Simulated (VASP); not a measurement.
Here is a VASP 6.6.1 calculation.

The input INCAR:

```
PREC = Accurate
ENCUT = 500
EDIFF = 1E-7
ISMEAR = 0
SIGMA = 0.02
LREAL = False
LASPH = True
NELM = 120
ALGO = Normal
ISIF = 3
LWAVE = False
LCHARG = False
GGA = PE
IVDW = 12
IBRION = 2
NSW = 100
EDIFFG = -0.005
GGA_COMPAT = False
NELMIN = 4
```

KPOINTS

```
regular mesh
0
Gamma
  6 6 1
```

The input POSCAR:

```
CdI2
1.0
    4.2862280072      0.0000000000      0.0000000000
   -2.1431140036      3.7119823406      0.0000000000
    0.0000000000      0.0000000000     29.1069907800
Cd I
4 8
Direct
    0.0000000000      0.0000000000      0.0000000000
    0.6666666700      0.3333333300      0.7499465900
    0.3333333300      0.6666666700      0.2500534100
    0.0000000000      0.0000000000      0.5000000000
    0.0000000000      0.0000000000      0.3091694100
    0.6666666700      0.3333333300      0.4410975400
    0.0000000000      0.0000000000      0.6908305900
    0.3333333300      0.6666666700      0.5589024600
    0.3333333300      0.6666666700      0.8091336400
    0.6666666700      0.3333333300      0.9411025400
    0.6666666700      0.3333333300      0.1908663600
    0.3333333300      0.6666666700      0.0588974600
```

Potentials or basis: VASP PAW PBE potentials, release 64 (Cd, I).

Command:

```console
$ cat potpaw_PBE.64/Cd/POTCAR potpaw_PBE.64/I/POTCAR > POTCAR
$ mpirun -np 1 vasp_std > vasp.out
```

Q: Predict the relaxed volume.

A: 35.55 Å³/atom.

Q: What does it give for the band gap on the k mesh?

A: 2.20 eV (least direct gap 2.33 eV).

Q: Estimate the space group after relaxing (to 0.1 Å).

A: P-3m1 (No. 164).

Q: Predict the dispersion energy per atom.

A: -0.334 eV.

Final structure:
```
Cd I
1.0
     4.24828    0.00000    0.00000
    -2.12414    3.67912    0.00000
     0.00000    0.00000   27.29428
Cd I
4 8
Direct
  0.00000 0.00000 0.00000
  0.66667 0.33333 0.74996
  0.33333 0.66667 0.25004
  0.00000 0.00000 0.50000
  0.00000 0.00000 0.31347
  0.66667 0.33333 0.43657
  0.00000 0.00000 0.68653
  0.33333 0.66667 0.56343
  0.33333 0.66667 0.81344
  0.66667 0.33333 0.93657
  0.66667 0.33333 0.18656
  0.33333 0.66667 0.06343
```

Caveat: spin-orbit coupling is left out, which moves the levels of the heavy elements. A k mesh can miss the band edges.

The PBE+D3(BJ) cell relaxation behind this (12 atoms in its input) took 64 min on one MPI rank of virtual AMD Turin. The host was shared with other jobs.
